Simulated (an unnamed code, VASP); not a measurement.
# Two plane-wave programs on Si2Ni

```
Si Ni
1.0
     0.00000    2.87660    2.87660
     2.72341    0.15319    2.72341
     2.72341    2.72341    0.15319
Si Ni
2 1
Direct
  0.25000 0.25000 0.25000
  0.75000 0.75000 0.75000
  0.00000 0.00000 0.00000
```

Change from the starting cell: strain +0.1125 x Voigt [0, 0, 0, 1, 0, 0], atoms carried along.

Alike in both runs: task single point; functional PBE; k mesh 16 × 16 × 16; occupations gaussian, width 0.15 eV; no spin polarisation.

|  | VASP | unnamed code |
| --- | --- | --- |
| version | VASP 6.6.1 | unnamed code |
| potentials or method | VASP PAW PBE potentials, release 64 (Si, Ni) | scalar-relativistic, plane waves, PAW |
| plane-wave cutoff (eV) | 520 | 420 |
| valence electrons in the cell | 18 | 26 |

The unnamed code gave:

| Item | Value |
| --- | --- |
| gap on the k mesh at the Fermi level (eV) | none |
| pressure (GPa) | 2.1 |
| traceless stress, the component that is largest in VASP (GPa) | -12.11 |
| rms of the force components (eV/Å) | 0.401 |

**Question.** What did VASP give for the same quantities?

**Answer.** gap on the k mesh at the Fermi level (eV): none; pressure (GPa): 2.1; traceless stress, the component that is largest in VASP (GPa): -12.08; rms of the force components (eV/Å): 0.402.

Atom by atom the forces differ by 0.000 eV/Å (rms over components). A gap of «none» marks a metal or a gap that the smearing closes. With one functional, cell and mesh, what is left measures potentials, basis and numerics. VASP's potentials hold 18 valence electrons a cell and the unnamed code's 26, so a difference there can come from the potentials and not from the codes.

How long it took:

|  | VASP | unnamed code |
| --- | --- | --- |
| wall time | not given | 14 s |
| run on | 1 core | 1 thread |
| processor | Intel Xeon 8259CL | Intel Xeon Platinum 8488C (Sapphire Rapids) |
| launch command | `mpirun -np 1 vasp_std > vasp.out` | `dft run input.yaml --threads 1 --pin off --max-ram 2560MiB --backend cpu --events-out ev --progress --plain --runs-dir out` |

Each time is that of a single run on a host shared with other jobs, which can slow it. A time includes anything else that the run computed. The unnamed code was a development build.
